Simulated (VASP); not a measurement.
CaSe, 2 atoms in the cell. It takes space group F-43m (No. 216, cubic). Conventional cell: a = 6.556 Å, b = 6.556 Å, c = 6.556 Å, α = 90.00°, β = 90.00°, γ = 90.00°. Within 3.7 Å of Ca (site symmetry -43m) lie 4 Se at 2.84 Å. Se (site symmetry -43m) has 4 Ca at 2.84 Å within 3.7 Å.  This cell differs from its parent crystal: functional LDA, strained.

* Program: VASP 6.6.1
* Task: single point
* Functional: LDA
* Potentials or basis: VASP PAW LDA potentials, release 64 (Ca_sv, Se)
* Cutoff: 500 eV
* k mesh: 6 × 6 × 6
* Occupations: gaussian, width 0.02 eV
* Spin: no spin polarisation
* Dipole correction: no
* Further INCAR settings: ALGO = Normal; EDIFF = 1e-06; NBANDS = 15

Potentials or basis: VASP PAW LDA potentials, release 64 (Ca_sv, Se).

The run is started by

```console
$ cat potpaw_LDA.64/Ca_sv/POTCAR potpaw_LDA.64/Se/POTCAR > POTCAR
$ mpirun -np 1 vasp_std > vasp.out
```

Hardware: 1 thread of Intel(R) Xeon(R) 6975P-C (Granite Rapids), on a shared host.

Task: Estimate the wall time of this run.

Result: Run time: 7.6 s on 1 thread of Intel(R) Xeon(R) 6975P-C (Granite Rapids), on a shared host, peak memory 0.17 GiB. Counts: scf iterations 12, k points 16.
